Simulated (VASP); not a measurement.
# AlN (F-43m) in VASP: notebook

The runs below take AlN through elastic constants, with LDA.

Program: VASP 6.6.1. These are calculated values, not measurements. Logs are shortened: lines on timing, memory, paths and dates and some standing lists are left out, and cuts for length are marked.

**1. The cell of the first run**

The structure is cubic, space group F-43m (No. 216). Conventional cell: a = 4.329 Å, b = 4.329 Å, c = 4.329 Å, α = 90.00°, β = 90.00°, γ = 90.00°. Within 2.5 Å of Al (site symmetry -43m) lie 4 N at 1.87 Å. N (site symmetry -43m) has 4 Al at 1.87 Å within 2.5 Å.

**2. Elastic constants, LDA**

Contents of INCAR:

```
SYSTEM = AlN
  PREC = Accurate
  ENCUT = 600
  EDIFF = 1E-8
  ISMEAR = 0
  SIGMA = 0.01
  LREAL = .FALSE.
  LASPH = .TRUE.
  NELM = 100
  ALGO = Normal
  ISIF = 3
  LWAVE = .FALSE.
  LCHARG = .FALSE.
  GGA = CA
  IBRION = 6
  NFREE = 2
  POTIM = 0.015
  NSW = 1
```

Contents of KPOINTS:

```
Automatic mesh
0
G
  8 8 8
  0 0 0
```

Contents of POSCAR:

```
AlN
1.0
    0.0000000000      2.1645440947      2.1645440947
    2.1645440947      0.0000000000      2.1645440947
    2.1645440947      2.1645440947      0.0000000000
Al N
1 1
Direct
    0.0000000000      0.0000000000      0.0000000000
    0.2500000000      0.2500000000      0.2500000000
```

Potentials or basis: VASP PAW LDA potentials, release 64 (Al, N).

Launch:

```
> cat potpaw_LDA.64/Al/POTCAR potpaw_LDA.64/N/POTCAR > POTCAR
> mpirun -np 1 vasp_std > vasp.out
```

OUTCAR:

```text
SYSTEM = AlN
   PREC = Accurate
   ENCUT = 600
   EDIFF = 1E-8
   ISMEAR = 0
   LREAL = .FALSE.
   LASPH = .TRUE.
   NELM = 100
   ISIF = 3
   GGA = CA
   IBRION = 6
   NFREE = 2
   POTIM = 0.015
   NSW = 1

 ion  position               nearest neighbor table
   1  0.000  0.000  0.000-   2 1.87   2 1.87   2 1.87   2 1.87
   2  0.250  0.250  0.250-   1 1.87   1 1.87   1 1.87   1 1.87

  LATTYP: Found a face centered cubic cell.
 ALAT       =     4.3290881894

  Lattice vectors:

 A1 = (   0.0000000000,   2.1645440947,   2.1645440947)
 A2 = (   2.1645440947,   0.0000000000,   2.1645440947)
 A3 = (   2.1645440947,   2.1645440947,   0.0000000000)

Analysis of symmetry for initial positions (statically):
=====================================================================
 Subroutine PRICEL returns:
 Original cell was already a primitive cell.

 Routine SETGRP: Setting up the symmetry group for a
 face centered cubic supercell.

 Subroutine GETGRP returns: Found 24 space group operations
 (whereof 24 operations were pure point group operations)
 out of a pool of 48 trial point group operations.

The static configuration has the point symmetry T_d .

Analysis of symmetry for dynamics (positions and initial velocities):
=====================================================================
 Subroutine PRICEL returns:
 Original cell was already a primitive cell.

 Routine SETGRP: Setting up the symmetry group for a
 face centered cubic supercell.

 Subroutine GETGRP returns: Found 24 space group operations
 (whereof 24 operations were pure point group operations)
 out of a pool of 48 trial point group operations.

The dynamic configuration has the point symmetry T_d .

[... 351 lines left out ...]
      4       6.0045      2.00000
      5      10.4401      0.00000
      6      18.5584      0.00000
      7      18.5636      0.00000
      8      18.5683      0.00000
[... 243 lines left out ...]
 k-point    24 :      -0.3750    0.2500    0.1250
  band No.  band energies     occupation
      1      -6.4690      2.00000
      2       0.6633      2.00000
      3       3.6858      2.00000
      4       4.8368      2.00000
      5      13.0384      0.00000
      6      15.3205      0.00000
      7      18.2057      0.00000
      8      18.7128      0.00000

 [... further k-points ...]

------------------------ aborting loop because EDIFF is reached ----------------------------------------

  FORCE on cell =-STRESS in cart. coord.  units (eV):
  Direction    XX          YY          ZZ          XY          YZ          ZX
  --------------------------------------------------------------------------------------
  -------------------------------------------------------------------------------------
  Total        0.3208863      0.3271282      0.3271282      0.0000000      0.1531656      0.0000000
  in kB       25.3473439     25.8404024     25.8404024      0.0000000     12.0988081      0.0000000
  external PRESSURE =      25.6760495 kB  Pullay stress =       0.0000000 kB
[... 17 lines left out ...]
  FREE ENERGIE OF THE ION-ELECTRON SYSTEM (eV)
  ---------------------------------------------------
  free  energy   TOTEN  =       -16.3721866325 eV

  energy  without entropy=      -16.3721866325  energy(sigma->0) =      -16.37218663

 INTERNAL STRAIN TENSORS FROM STRAINED CELLS
 ============================================

 INTERNAL STRAIN TENSOR FOR ION    1 for displacements in x,y,z  (eV/Angst):
          X           Y           Z          XY          YZ          ZX
  --------------------------------------------------------------------------------
  x    -0.00000    -0.00000    -0.00000    -0.00000    10.22175     0.00000
  y     0.00000    -0.00000    -0.00000    -0.00000    -0.00000    10.22013
  z     0.00000    -0.00000     0.00000    10.22080    -0.00000     0.00000

 INTERNAL STRAIN TENSORS FROM DISPLACED ATOMS
 ============================================

 INTERNAL STRAIN TENSOR FOR ION    1 for displacements in x,y,z  (eV/Angst):
          X           Y           Z          XY          YZ          ZX
  --------------------------------------------------------------------------------
  x     0.00000     0.00000     0.00000     0.00000    10.22588     0.00000
  y     0.00000     0.00000     0.00000     0.00000     0.00000    10.22588
  z     0.00000     0.00000     0.00000    10.22588     0.00000     0.00000

 INTERNAL STRAIN TENSOR FOR ION    2 for displacements in x,y,z  (eV/Angst):
          X           Y           Z          XY          YZ          ZX
  --------------------------------------------------------------------------------
  x     0.00000    -0.00000    -0.00000     0.00000   -10.21026     0.00000
  y     0.00000     0.00000     0.00000     0.00000     0.00000   -10.21026
  z    -0.00000    -0.00000     0.00000   -10.21026     0.00000     0.00000

 Eigenvectors and eigenvalues of the dynamical matrix
 ----------------------------------------------------

   1 f  =   20.363366 THz   127.946802 2PiTHz  679.248777 cm-1    84.216077 meV
             X         Y         Z           dx          dy          dz
      0.000000  0.000000  0.000000     0.000000    0.584528    0.000000
      1.082272  1.082272  1.082272     0.000000   -0.811374    0.000000
[... 21 lines left out ...]
   6 f/i=    0.000748 THz     0.004700 2PiTHz    0.024954 cm-1     0.003094 meV
             X         Y         Z           dx          dy          dz
      0.000000  0.000000  0.000000     0.000000    0.000000    0.811374
      1.082272  1.082272  1.082272     0.000000    0.000000    0.584528

--------------------------------------------------------------------------------------------------------

 ELASTIC MODULI CONTR FROM IONIC RELAXATION (kBar)
 Direction    XX          YY          ZZ          XY          YZ          ZX
 --------------------------------------------------------------------------------
 XX          -0.0000     -0.0000     -0.0000     -0.0000      0.0000      0.0000
 YY          -0.0000     -0.0000     -0.0000     -0.0000     -0.0000      0.0000
 ZZ          -0.0000     -0.0000     -0.0000      0.0000     -0.0000      0.0000
 XY          -0.0000     -0.0000      0.0000   -527.3351      0.0000      0.0000
 YZ           0.0000     -0.0000     -0.0000      0.0000   -527.3351      0.0000
 ZX           0.0000      0.0000      0.0000      0.0000      0.0000   -527.3351
 --------------------------------------------------------------------------------

 TOTAL ELASTIC MODULI (kBar)
 Direction    XX          YY          ZZ          XY          YZ          ZX
 --------------------------------------------------------------------------------
 XX        3058.4585   1743.3417   1743.3417      0.0000      0.0000      0.0000
 YY        1743.3417   3058.4585   1743.3417     -0.0000     -0.0000      0.0000
 ZZ        1743.3417   1743.3417   3058.4585      0.0000     -0.0000      0.0000
 XY           0.0000     -0.0000      0.0000   1898.8009      0.0000      0.0000
 YZ           0.0000     -0.0000     -0.0000      0.0000   1898.8009      0.0000
 ZX           0.0000      0.0000      0.0000      0.0000      0.0000   1898.8009
 --------------------------------------------------------------------------------
```

stdout:

```text
POSCAR found type information on POSCAR AlN
 POSCAR found :  2 types and       2 ions
 scaLAPACK will be used
 LDA part: xc-table for (Slater(with rela. corr.)+CA(PZ))
 , standard interpolation
 POSCAR, INCAR and KPOINTS ok, starting setup
 FFT: planning ... GRIDC
 FFT: planning ... GRID_SOFT
 FFT: planning ... GRID
 WAVECAR not read
 entering main loop
 Found     2 degrees of freedom:
 Adding 6 more for cell shape distortion
 Finite differences POTIM= 0.01500 DOF=   8
 bond charge predicted
 Finite differences progress:
 bond charge predicted
 Finite differences progress:
 bond charge predicted
 Finite differences progress:
 bond charge predicted
 Finite differences progress:
 bond charge predicted
 Finite differences progress:
 bond charge predicted
 Finite differences progress:
 bond charge predicted
 Finite differences progress:
 bond charge predicted
 Finite differences progress:
 bond charge predicted
 Finite differences progress:
 bond charge predicted
 Finite differences progress:
 bond charge predicted
 Finite differences progress:
 bond charge predicted
 Finite differences progress:
 bond charge predicted
 Finite differences progress:
 bond charge predicted
 Finite differences progress:
 bond charge predicted
 Finite differences progress:
 bond charge predicted
 Finite differences progress:
```

Wall time 3.4 min (1 thread of Intel Xeon 8259CL, shared host); peak memory 0.18 GiB.

Results:

- Elastic constants C11, C12, C44: 308, 177, 190 GPa
- Voigt bulk modulus: 221 GPa
- Highest phonon frequency at Γ, LO-TO splitting left out: 679 cm⁻¹

Phonon frequencies in cm⁻¹ (negative: imaginary):
```tsv
q point	frequencies
(0.000, 0.000, 0.000)	0 0 0 679 679 679
```

Elastic tensor in Voigt notation (GPa, in the Cartesian axes of the cell as first typed):
```
308 177 177   0   0   0
177 308 177   0   0   0
177 177 308   0   0   0
  0   0   0 190   0   0
  0   0   0   0 190   0
  0   0   0   0   0 190
```

Clamped-ion elastic tensor (GPa):
```
308 177 177   0   0   0
177 308 177   0   0   0
177 177 308   0   0   0
  0   0   0 243   0   0
  0   0   0   0 243   0
  0   0   0   0   0 243
```

Pressure term: the cell is under a pressure of 2.5 GPa, the mean of the first three numbers on the first "in kB" line of OUTCAR. That line isn't among those quoted here. VASP's IBRION = 6 tables leave the pressure out of the nine constants of the upper-left block (C11, C12, …, C33). This is a convention, and it matters only for a stressed cell: the moduli and the test of stability need the slopes of stress against strain, which include it. So 2.5 GPa was added to those nine, and the others, such as C44, are unchanged. That makes C11 308 GPa in place of 306, and the Voigt bulk modulus 221 GPa in place of 218. The table in the OUTCAR excerpt is as VASP printed it.

Caveat: the cell is under stress, which shifts elastic constants.

**3. Elastic constants, LDA**

This run uses another cell than the first one, of 10.23 Å³/atom.

Contents of INCAR:

```
SYSTEM = AlN
PREC     = Accurate       ! precision mode
ENCUT    = 600            ! plane-wave cutoff, eV
EDIFF    = 1E-8           ! SCF threshold, eV
ISMEAR   = 0              ! smearing method
SIGMA    = 0.01           ! smearing width, eV
LREAL    = .False.        ! projectors in reciprocal space
LASPH    = .True.         ! aspherical terms in the spheres
NELM     = 100            ! most SCF steps
ALGO     = Normal         ! electronic algorithm
ISIF     = 3              ! what is computed and relaxed
LWAVE    = .False.        ! write WAVECAR
LCHARG   = .False.        ! write CHGCAR
NBANDS   = 11             ! bands
IBRION   = 6              ! ionic algorithm
NFREE    = 2            
POTIM    = 0.015          ! step
NSW      = 1              ! ionic steps
```

Contents of KPOINTS:

```
regular mesh
0
Gamma
  8 8 8
  0 0 0
```

Contents of POSCAR:

```
AlN
1.0
    0.0000000000      2.1711476930      2.1711476930
    2.1711476930      0.0000000000      2.1711476930
    2.1711476930      2.1711476930      0.0000000000
Al N
1 1
Direct
    0.0000000000      0.0000000000      0.0000000000
    0.2500000000      0.2500000000      0.2500000000
```

Potentials or basis: VASP PAW LDA potentials, release 64 (Al, N).

Launch:

```
> cat potpaw_LDA.64/Al/POTCAR potpaw_LDA.64/N/POTCAR > POTCAR
> mpirun -np 1 vasp_std > vasp.out
```

Wall time 8.5 min (1 thread of Intel Xeon 8259CL, shared host); peak memory 0.2 GiB.

Results (log left out):

* Elastic constants C11, C12, C44: 301, 169, 188 GPa
* Voigt bulk modulus: 213 GPa
* Highest phonon frequency at Γ, LO-TO splitting left out: 670 cm⁻¹

Phonon frequencies in cm⁻¹ (negative: imaginary):
```
              q point        frequencies
(0.000, 0.000, 0.000)  0 0 0 670 670 670
```

Elastic tensor in Voigt notation (GPa, in the Cartesian axes of the cell as first typed):
```
301 169 169   0   0   0
169 301 169   0   0   0
169 169 301   0   0   0
  0   0   0 188   0   0
  0   0   0   0 188   0
  0   0   0   0   0 188
```

Clamped-ion elastic tensor (GPa):
```
301 169 169   0   0   0
169 301 169   0   0   0
169 169 301   0   0   0
  0   0   0 236   0   0
  0   0   0   0 236   0
  0   0   0   0   0 236
```

Pressure term: here the cell is under a pressure of 0.55 GPa, so 0.55 GPa was added to the nine constants of the upper-left block (C11, C12, …, C33).
